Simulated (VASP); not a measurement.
Wanted: the native input for a VASP 6.6.1 run.

* Task: single point
* Functional: PBE
* Potentials or basis: VASP PAW PBE potentials, release 64 (Li_sv, B)
* Cutoff: 750 eV
* k mesh: 6 × 6 × 6
* Occupations: gaussian, width 0.1 eV
* Spin: no spin polarisation
* Dipole correction: no
* Further INCAR settings: ALGO = Normal; EDIFF = 1e-06; NBANDS = 16

The structure of Li2B3 lies in POSCAR:

```
Li2B3
1.0
    1.7783246299      1.0267162038      3.8114444329
   -1.7783246299      1.0267162038      3.8114444329
    0.0000000000     -2.0534324075      3.8114444329
Li B
2 3
Direct
    0.8844751362      0.8844751362      0.8844751362
    0.1155248638      0.1155248638      0.1155248638
    0.5000000000      0.0000000000      0.5000000000
    0.5000000000      0.5000000000      0.0000000000
    0.0000000000      0.5000000000      0.5000000000
```

The cell was generated, and may not be a known phase.

The input as run:

INCAR

```
SYSTEM = Li2B3
PREC = Accurate
ENCUT = 750
EDIFF = 1E-6
ISMEAR = 0
SIGMA = 0.1
LREAL = .False.
LASPH = .True.
NELM = 120
ALGO = Normal
ISIF = 2
LWAVE = .False.
LCHARG = .True.
GGA = PE
LELF = .True.
LVHAR = .True.
NBANDS = 16
GGA_COMPAT = .False.
```

KPOINTS

```
Automatic mesh
0
Gamma
  6 6 6
  0 0 0
```

Potentials or basis: VASP PAW PBE potentials, release 64 (Li_sv, B).

Run with:

```sh
$ cat potpaw_PBE.64/Li_sv/POTCAR potpaw_PBE.64/B/POTCAR > POTCAR
$ mpirun -np 1 vasp_std > vasp.out
```

Results of the run:

```yaml
Pressure: -0.8 GPa
Largest_force: 0.099 eV/Å
Band_gap_on_the_k_mesh: zero (an odd number of electrons rules out a gap without spin polarisation)
```

Caveat: an odd number of electrons without spin polarisation forces a metal; a magnetic or distorted state may lie lower.

It took 58 s on 1 thread of Intel Xeon 8481C (shared host), peak memory 0.23 GiB.
